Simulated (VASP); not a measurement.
# Ga2SiS: single point with PBE

Ga2SiS:

```
Ga Si S
1.0
     4.08165    0.00000    0.00000
     0.00000    4.08165    0.00000
     0.00000    0.00000    5.33916
Ga Si S
2 1 1
Direct
  0.00000 0.50000 0.23087
  0.50000 0.00000 0.76913
  0.00000 0.00000 0.00000
  0.50000 0.50000 0.50000
```

The cell was generated, and may not be a known phase.

```json
{
  "Program": "VASP 6.6.1",
  "Task": "single point",
  "Functional": "PBE",
  "Potentials or basis": "VASP PAW PBE potentials, release 64 (Ga_d, Si, S)",
  "Cutoff": "500 eV",
  "k mesh": "4 × 4 × 4",
  "Occupations": "gaussian, width 0.1 eV",
  "Spin": "no spin polarisation",
  "Dipole correction": "no",
  "Further INCAR settings": "ALGO = Normal; EDIFF = 1e-06; NBANDS = 26"
}
```

* Pressure: 0.4 GPa
* Largest force: 0.062 eV/Å
* Band gap on the k mesh: 0.35 eV (least direct gap 0.41 eV)

Forces on the atoms (eV/Å):
```
Ga   0.000  0.000 -0.062
Ga   0.000  0.000  0.062
Si   0.000  0.000  0.000
S    0.000  0.000  0.000
```

Stress tensor (GPa, compression positive):
```
0.43 0.00 0.00
0.00 0.43 0.00
0.00 0.00 0.35
```

Levels at points of the mesh, in eV from the valence-band top:
| k point | band 15 | band 16 | band 17 | band 18 | band 19 | band 20 | band 21 | band 22 |
| --- | --- | --- | --- | --- | --- | --- | --- | --- |
| (0.00, 0.00, 0.00) | -3.53 | -0.78 | 0.00 | 0.00 | 0.41 | 1.90 | 2.33 | 3.57 |
| (0.50, 0.00, 0.00) | -3.69 | -3.03 | -2.53 | -0.34 | 1.81 | 3.16 | 4.68 | 4.69 |
| (0.50, 0.50, 0.00) | -3.75 | -2.61 | -2.61 | -1.21 | 0.83 | 1.86 | 1.86 | 2.84 |
| (0.00, 0.00, 0.50) | -3.23 | -3.23 | -0.87 | -0.87 | 1.29 | 1.62 | 3.65 | 4.07 |
| (0.50, 0.00, 0.50) | -2.96 | -1.88 | -0.62 | -0.20 | 0.35 | 2.39 | 3.76 | 4.47 |
| (0.50, 0.50, 0.50) | -4.32 | -3.51 | -3.51 | -2.24 | 3.38 | 4.13 | 4.13 | 5.19 |

Wall time 30 s on 1 thread of Intel Xeon 8481C, with other jobs on the host, peak memory 0.2 GiB.

Caveat: semilocal functionals underestimate gaps, and a narrow one can read as zero. A k mesh can miss the band edges.
